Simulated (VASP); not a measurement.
# CdHgSe2 (P-4m2) in VASP: further runs

Runs on CdHgSe2. Level: LDA. Tasks: relaxation of cell and atoms, single point.

Everything below comes from runs of VASP 6.6.1. Logs are shortened: lines on timing, memory, paths and dates and some standing lists are left out, and cuts for length are marked.

### 1 The cell of the first run

The structure is tetragonal, space group P-4m2 (No. 115). The conventional cell has a = 4.364 Å, b = 4.364 Å, c = 6.159 Å, α = 90.00°, β = 90.00°, γ = 90.00°. Within 3.5 Å of Cd (site symmetry -4m2) lie 4 Se at 2.66 Å. Within 3.5 Å of Hg (site symmetry -4m2) lie 4 Se at 2.68 Å. Within 3.5 Å of Se (site symmetry 2mm) lie 2 Cd at 2.66 Å and 2 Hg at 2.68 Å.

### 2 Relaxation of cell and atoms, LDA

File INCAR:

```
PREC = Accurate
ENCUT = 500
EDIFF = 1E-7
ISMEAR = 0
SIGMA = 0.02
LREAL = F
LASPH = T
NELM = 120
ALGO = Normal
ISIF = 3
LWAVE = F
LCHARG = F
GGA = CA
IBRION = 2
NSW = 80
EDIFFG = -0.02
GGA_COMPAT = F
NELMIN = 4
```

File KPOINTS:

```
regular mesh
0
Gamma
  4 4 3
```

File POSCAR:

```
CdHgSe2
1.0
    4.3642250000      0.0000000000      0.0000000000
    0.0000000000      4.3642250000      0.0000000000
    0.0000000000      0.0000000000      6.1592420000
Cd Hg Se
1 1 2
Direct
    0.5000000000      0.5000000000      0.5000000000
    0.0000000000      0.0000000000      0.0000000000
    0.0000000000      0.5000000000      0.2530090000
    0.5000000000      0.0000000000      0.7469910000
```

Potentials or basis: VASP PAW LDA potentials, release 64 (Cd, Hg, Se).

The run is started by

```
$ cat potpaw_LDA.64/Cd/POTCAR potpaw_LDA.64/Hg/POTCAR potpaw_LDA.64/Se/POTCAR > POTCAR
$ mpirun -np 1 vasp_std > vasp.out
```

OUTCAR:

```text
PREC = Accurate
   ENCUT = 500
   EDIFF = 1E-7
   ISMEAR = 0
   LREAL = F
   LASPH = T
   NELM = 120
   ISIF = 3
   GGA = CA
   IBRION = 2
   NSW = 80
   EDIFFG = -0.02
   NELMIN = 4

 ion  position               nearest neighbor table
   1  0.500  0.500  0.500-   3 2.66   4 2.66   4 2.66   3 2.66
   2  0.000  0.000  0.000-   3 2.68   4 2.68   3 2.68   4 2.68
   3  0.000  0.500  0.253-   1 2.66   1 2.66   2 2.68   2 2.68
   4  0.500  0.000  0.747-   1 2.66   1 2.66   2 2.68   2 2.68

  LATTYP: Found a simple tetragonal cell.
 ALAT       =     4.3642250000
 C/A-ratio  =     1.4113025795

  Lattice vectors:

 A1 = (   4.3642250000,   0.0000000000,   0.0000000000)
 A2 = (   0.0000000000,   4.3642250000,   0.0000000000)
 A3 = (   0.0000000000,   0.0000000000,   6.1592420000)

Analysis of symmetry for initial positions (statically):
=====================================================================
 Subroutine PRICEL returns:
 Original cell was already a primitive cell.

 Routine SETGRP: Setting up the symmetry group for a
 simple tetragonal supercell.

 Subroutine GETGRP returns: Found  8 space group operations
 (whereof  8 operations were pure point group operations)
 out of a pool of 16 trial point group operations.

The static configuration has the point symmetry D_2d.

Analysis of symmetry for dynamics (positions and initial velocities):
=====================================================================
 Subroutine PRICEL returns:
 Original cell was already a primitive cell.

 Routine SETGRP: Setting up the symmetry group for a
 simple tetragonal supercell.

 Subroutine GETGRP returns: Found  8 space group operations
 (whereof  8 operations were pure point group operations)
 out of a pool of 16 trial point group operations.

The dynamic configuration has the point symmetry D_2d.

 Subroutine INISYM returns: Found  8 space group operations
 (whereof  8 operations are pure point group operations),
 and found     1 'primitive' translations

----------------------------------------------------------------------------------------

                                     Primitive cell

  volume of cell :     117.3118

  direct lattice vectors                    reciprocal lattice vectors
     4.364225000  0.000000000  0.000000000     0.229135757  0.000000000  0.000000000
     0.000000000  4.364225000  0.000000000     0.000000000  0.229135757  0.000000000
     0.000000000  0.000000000  6.159242000     0.000000000  0.000000000  0.162357641

  length of vectors
     4.364225000  4.364225000  6.159242000     0.229135757  0.229135757  0.162357641

  position of ions in fractional coordinates (direct lattice)
     0.500000000  0.500000000  0.500000000
     0.000000000  0.000000000  0.000000000
     0.000000000  0.500000000  0.253009000
     0.500000000  0.000000000  0.746991000

  ion indices of the primitive-cell ions
   primitive index   ion index
                 1           1
                 2           2
                 3           3
                 4           4

----------------------------------------------------------------------------------------

 KPOINTS: regular mesh

Automatic generation of k-mesh.
 Grid dimensions read from file:
 generate k-points for:    4    4    3

 Generating k-lattice:

  Cartesian coordinates                     Fractional coordinates (reciprocal lattice)
     0.057283939  0.000000000  0.000000000     0.250000000  0.000000000  0.000000000
     0.000000000  0.057283939  0.000000000     0.000000000  0.250000000  0.000000000
     0.000000000  0.000000000  0.054119214     0.000000000  0.000000000  0.333333333

  Length of vectors
     0.057283939  0.057283939  0.054119214

  Shift w.r.t. Gamma in fractional coordinates (k-lattice)
     0.000000000  0.000000000  0.000000000

 Subroutine IBZKPT returns following result:
 ===========================================

 Found     12 irreducible k-points:

 Following reciprocal coordinates:
            Coordinates               Weight
  0.000000  0.000000  0.000000      1.000000
  0.250000  0.000000  0.000000      4.000000
  0.500000  0.000000  0.000000      2.000000
  0.250000  0.250000  0.000000      4.000000
  0.500000  0.250000  0.000000      4.000000
  0.500000  0.500000  0.000000      1.000000
  0.000000  0.000000  0.333333      2.000000
  0.250000  0.000000  0.333333      8.000000
  0.500000  0.000000  0.333333      4.000000
  0.250000  0.250000  0.333333      8.000000
  0.500000  0.250000  0.333333      8.000000
  0.500000  0.500000  0.333333      2.000000
   k-points           NKPTS =     12   k-points in BZ     NKDIM =     12   number of bands    NBANDS=     22
   number of dos      NEDOS =    301   number of ions     NIONS =      4
   total plane-waves  NPLWV =  49152
   dimension x,y,z NGX =    32 NGY =   32 NGZ =   48
   dimension x,y,z NGXF=    64 NGYF=   64 NGZF=   96
   ions per type =               1   1   2
   NGX,Y,Z   is equivalent  to a cutoff of  12.19, 12.19, 12.96 a.u.
   NGXF,Y,Z  is equivalent  to a cutoff of  24.38, 24.38, 25.91 a.u.
 SYSTEM =  unknown system
   PREC   = accura    normal or accurate (medium, high low for compatibility)
   ISTART =      0    job   : 0-new  1-cont  2-samecut
   ICHARG =      2    charge: 1-file 2-atom 10-const
   ISPIN  =      1    spin polarized calculation?
   LNONCOLLINEAR =      F non collinear calculations
   LSORBIT =      F    spin-orbit coupling
   LASPH  =      T    aspherical Exc in radial PAW
   ENCUT  =  500.0 eV  36.75 Ry    6.06 a.u.   7.96  7.96 11.23*2*pi/ulx,y,z
   NELM   =    120;   NELMIN=  4; NELMDL= -5     # of ELM steps
   EDIFF  = 0.1E-06   stopping-criterion for ELM
   LREAL  =      F    real-space projection
   EDIFFG = -.2E-01   stopping-criterion for IOM
   NSW    =     80    number of steps for IOM
   IBRION =      2    ionic relax: 0-MD 1-quasi-New 2-CG
   NFREE  =      1    steps in history (QN), initial steepest desc. (CG)
   ISIF   =      3    stress and relaxation
   ISYM   =      2    0-nonsym 1-usesym 2-fastsym
   POTIM  = 0.5000    time-step for ionic-motion
   TEBEG  =    0.0;   TEEND  =   0.0 temperature during run
   PSTRESS=    0.0 pullay stress
   NELECT =      36.0000    total number of electrons
   NUPDOWN=      -1.0000    fix difference up-down
   EMIN   =  10.00;   EMAX   =-10.00  energy-range for DOS
   EFERMI =   0.00;   METHOD = LEGACY
   ISMEAR =     0;   SIGMA  =   0.02  broadening in eV -4-tet -1-fermi 0-gaus
   EFERMI_NEDOS =   21; number of points for ismear=-14 and -15
   IALGO  =     38    algorithm
   IMIX   =      4    mixing-type and parameters
     AMIX     =   0.40;   BMIX     =  1.00
     AMIX_MAG =   1.60;   BMIX_MAG =  1.00
  volume/ion in A,a.u.               =      29.33       197.91
  Fermi-wavevector in a.u.,A,eV,Ry     =   1.104236  2.086703 16.590083  1.219337
  Thomas-Fermi vector in A             =   2.240706
   LORBIT       =      0    0 simple, 1 ext, 2 COOP (PROOUT), +10 PAW based schemes
   GGA     = CA    functional components
   LHFCALC =     F    Hartree Fock is set to
   AEXX    =    0.0000 exact exchange contribution
   IVDW    =     0    specifies the selected vdW correction
   LEPSILON=     F    determine dielectric tensor
   LRPA    =     F    only Hartree local field effects (RPA)
 conjugate gradient relaxation of ions
 non-spin polarized calculation
 Gauss-broadening in eV      SIGMA  =   0.02
  energy-cutoff  :      500.00
  volume of cell :      117.31
 maximum number of plane-waves:      3048
 NGX is ok and might be reduce to    32

--------------------------------------- Ionic step        1  -------------------------------------------

 number of electron      35.9999987 magnetization

 Free energy of the ion-electron system (eV)
  ---------------------------------------------------
  ext. energy  EPLUGINS =         0.00000000
  ---------------------------------------------------
  free energy    TOTEN  =       -12.13922171 eV

  energy without entropy =      -12.13868445  energy(sigma->0) =      -12.13895308

------------------------ aborting loop because EDIFF is reached ----------------------------------------

  FORCE on cell =-STRESS in cart. coord.  units (eV):
  Direction    XX          YY          ZZ          XY          YZ          ZX
  --------------------------------------------------------------------------------------
  -------------------------------------------------------------------------------------
  Total       -1.9426482     -1.9426482     -2.0600098      0.0000000      0.0000000     -0.0000000
  in kB      -26.5315863    -26.5315863    -28.1344438      0.0000000      0.0000000     -0.0000000
  external PRESSURE =     -27.0658721 kB  Pullay stress =       0.0000000 kB

 VOLUME and BASIS-vectors are now :
 -----------------------------------------------------------------------------
  energy-cutoff  :      500.00
  volume of cell :      117.31
      direct lattice vectors                 reciprocal lattice vectors
     4.364225000  0.000000000  0.000000000     0.229135757  0.000000000  0.000000000
     0.000000000  4.364225000  0.000000000     0.000000000  0.229135757  0.000000000
     0.000000000  0.000000000  6.159242000     0.000000000  0.000000000  0.162357641

 POSITION                                       TOTAL-FORCE (eV/Angst)
 -----------------------------------------------------------------------------------
      2.18211      2.18211      3.07962        -0.000000      0.000000      0.000000
      0.00000      0.00000      0.00000         0.000000     -0.000000      0.000000
      0.00000      2.18211      1.55834         0.000000     -0.000000      0.010581
      2.18211      0.00000      4.60090         0.000000     -0.000000     -0.010581
 -----------------------------------------------------------------------------------
    total drift:                                0.000000      0.000000     -0.000000

  FREE ENERGIE OF THE ION-ELECTRON SYSTEM (eV)
  ---------------------------------------------------
  free  energy   TOTEN  =       -12.1392217108 eV
[... 207 lines left out ...]
 VOLUME and BASIS-vectors are now :
 -----------------------------------------------------------------------------
  energy-cutoff  :      500.00
  volume of cell :      111.30
      direct lattice vectors                 reciprocal lattice vectors
     4.295311875  0.000000000 -0.000000000     0.232811966  0.000000000 -0.000000000
     0.000000000  4.295311875  0.000000000     0.000000000  0.232811966  0.000000000
     0.000000000  0.000000000  6.032461254     0.000000000  0.000000000  0.165769817

 POSITION                                       TOTAL-FORCE (eV/Angst)
 -----------------------------------------------------------------------------------
      2.14766      2.14766      3.01623         0.000000     -0.000000      0.000000
      0.00000      0.00000      6.03246         0.000000      0.000000      0.000000
      0.00000      2.14766      1.52907        -0.000000      0.000000     -0.000654
      2.14766      0.00000      4.50339         0.000000      0.000000      0.000654
 -----------------------------------------------------------------------------------
    total drift:                                0.000000      0.000000     -0.000000

  FREE ENERGIE OF THE ION-ELECTRON SYSTEM (eV)
  ---------------------------------------------------
  free  energy   TOTEN  =       -12.1943594101 eV

  energy  without entropy=      -12.1937703570  energy(sigma->0) =      -12.19406488

--------------------------------------- Ionic step        8  -------------------------------------------

 number of electron      36.0000001 magnetization

 Free energy of the ion-electron system (eV)
  ---------------------------------------------------
  ext. energy  EPLUGINS =         0.00000000
  ---------------------------------------------------
  free energy    TOTEN  =       -12.19459644 eV

  energy without entropy =      -12.19395905  energy(sigma->0) =      -12.19427775

 E-fermi :   1.3236     XC(G=0):  -9.4179

 val. band max:        1.3187599939   @ k =   0.0000   0.0000   0.0000
 cond. band min:       2.9171314029   @ k =   0.5000   0.0000   0.3333
 fundamental gap:      1.5983714090
 Fermi energy:         1.3235910121

 k-point     1 :       0.0000    0.0000    0.0000
  band No.  band energies     occupation
      1     -11.8267      2.00000
      2     -11.2331      2.00000
      3      -6.8373      2.00000
      4      -6.8373      2.00000
      5      -6.6816      2.00000
      6      -6.6726      2.00000
[... 14 lines left out ...]
     21       4.4428      0.00000
     22       6.9095      0.00000

 k-point     2 :       0.2500    0.0000    0.0000
  band No.  band energies     occupation
      1     -11.6711      2.00000
      2     -11.2476      2.00000
      3      -6.8231      2.00000
      4      -6.8054      2.00000
      5      -6.6272      2.00000
      6      -6.5923      2.00000
[... 277 lines left out ...]
 VOLUME and BASIS-vectors are now :
 -----------------------------------------------------------------------------
  energy-cutoff  :      500.00
  volume of cell :      111.19
      direct lattice vectors                 reciprocal lattice vectors
     4.299901361  0.000000000 -0.000000000     0.232563474  0.000000000 -0.000000000
     0.000000000  4.299901361  0.000000000     0.000000000  0.232563474  0.000000000
     0.000000000  0.000000000  6.013548334     0.000000000  0.000000000  0.166291172

 POSITION                                       TOTAL-FORCE (eV/Angst)
 -----------------------------------------------------------------------------------
      2.14995      2.14995      3.00677         0.000000     -0.000000      0.000000
      4.29990      4.29990     -0.00000        -0.000000      0.000000      0.000000
      4.29990      2.14995      1.52640        -0.000000     -0.000000     -0.019860
      2.14995      0.00000      4.48715         0.000000      0.000000      0.019860
 -----------------------------------------------------------------------------------
    total drift:                                0.000000     -0.000000     -0.000000

  FREE ENERGIE OF THE ION-ELECTRON SYSTEM (eV)
  ---------------------------------------------------
  free  energy   TOTEN  =       -12.1945964374 eV

  energy  without entropy=      -12.1939590545  energy(sigma->0) =      -12.19427775

 reached required accuracy - stopping structural energy minimisation
```

Run time: 1.9 min. Hardware: 1 thread of Intel Xeon 8481C, shared host; peak memory 0.21 GiB.

Results:

```
Free energy                           : -12.1946 eV
Relaxed volume                        : 27.80 Å³/atom
Relaxed cell                          : a = 4.300 Å, b = 4.300 Å, c = 6.014 Å, α = 90.00°, β = 90.00°, γ = 90.00°
Space group after relaxing (to 0.1 Å) : P-4m2 (No. 115)
Energy gained by relaxing             : 13.8 meV/atom
Ionic steps                           : 8
Pressure after relaxing               : 0.0 GPa
Largest force after relaxing          : 0.020 eV/Å
Band gap on the k mesh                : zero (filled and empty bands touch)
```

Forces in eV/Å, atoms in the order of the input:
```
Cd   0.000  0.000  0.000
Hg   0.000  0.000  0.000
Se   0.000  0.000 -0.020
Se   0.000  0.000  0.020
```

Stress tensor (GPa, compression positive):
```
 0.01  0.00  0.00
 0.00  0.01  0.00
 0.00  0.00 -0.09
```

The path:
```
step  energy change (eV)  largest force (eV/Å)  pressure (GPa)  volume (Å³)
   1              0.0000                0.0106           -2.71       117.31
   2             -0.0478                0.0269            1.12       109.10
   3             -0.0548                0.0215            0.00       111.15
   4             -0.0548                0.0218            0.07       111.03
   5             -0.0550                0.0125           -0.03       111.21
   6             -0.0550                0.0057           -0.10       111.33
   7             -0.0551                0.0007           -0.07       111.30
   8             -0.0554                0.0199           -0.02       111.19
```

Final structure:
```
CELL_PARAMETERS angstrom
4.29990 0.00000 0.00000
0.00000 4.29990 0.00000
0.00000 0.00000 6.01355
ATOMIC_POSITIONS crystal
Cd 0.50000 0.50000 0.50000
Hg 0.00000 0.00000 0.00000
Se 0.00000 0.50000 0.25383
Se 0.50000 0.00000 0.74617
```

Caveat: semilocal functionals underestimate gaps, and a narrow one can read as zero; spin-orbit coupling is left out, which moves the levels of the heavy elements.

(Continued in part 2 of 2.)

The gap in the log of VASP goes by the Fermi energy; the results here count the filled bands.